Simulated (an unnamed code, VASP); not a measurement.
Two plane-wave programs on ScCdC4N4

```
Sc Cd C N
1.0
     6.10779    0.00000    0.00000
     0.00000    6.10779    0.00000
     0.00000    0.00000    6.10779
Sc Cd C N
1 1 4 4
Direct
  0.00000 0.00000 0.00000
  0.50000 0.50000 0.50000
  0.19113 0.19113 0.19113
  0.19113 0.80887 0.80887
  0.80887 0.19113 0.80887
  0.80887 0.80887 0.19113
  0.30173 0.30173 0.30173
  0.30173 0.69827 0.69827
  0.69827 0.30173 0.69827
  0.69827 0.69827 0.30173
```

Alike in both runs: task single point; functional PBE; k mesh 4 × 4 × 4; occupations gaussian, width 0.1 eV; no spin polarisation.

|  | VASP | unnamed code |
| --- | --- | --- |
| version | VASP 6.6.1 | unnamed code |
| potentials or method | VASP PAW PBE potentials, release 64 (Sc_sv, Cd, C, N) | scalar-relativistic, plane waves, PAW |
| plane-wave cutoff (eV) | 520 | 420 |
| valence electrons in the cell | 59 | 67 |

```csv
,VASP,unnamed code,unnamed code less VASP
gap on the k mesh at the Fermi level (eV),none,none,-
pressure (GPa),9.4,8.8,-0.59
rms of the force components (eV/Å),0.896,1.031,+0.1354
```

Atom by atom the forces differ by 0.159 eV/Å (rms over components). A gap of «none» marks a metal or a gap that the smearing closes. With one functional, cell and mesh, what is left measures potentials, basis and numerics. VASP's potentials hold 59 valence electrons a cell and the unnamed code's 67, so a difference there can come from the potentials and not from the codes.

Noted on VASP's run: the standard files for N, O and F lose accuracy on very short bonds.

Time and hardware:

|  | VASP | unnamed code |
| --- | --- | --- |
| wall time | not given | 4.8 s |
| run on | 1 core | 1 thread |
| processor | Intel Xeon Platinum 8375C (Ice Lake) | Intel Xeon 6975P-C (Granite Rapids) |
| launch command | `mpirun -np 1 vasp_std > vasp.out` | `dft run input.yaml --threads 1 --pin off --max-ram 2560MiB --backend cpu --events-out ev --progress --plain --runs-dir out` |

Each run was timed once on a host shared with other jobs, which can slow it. A time includes anything else that the run computed. The unnamed code was a development build.
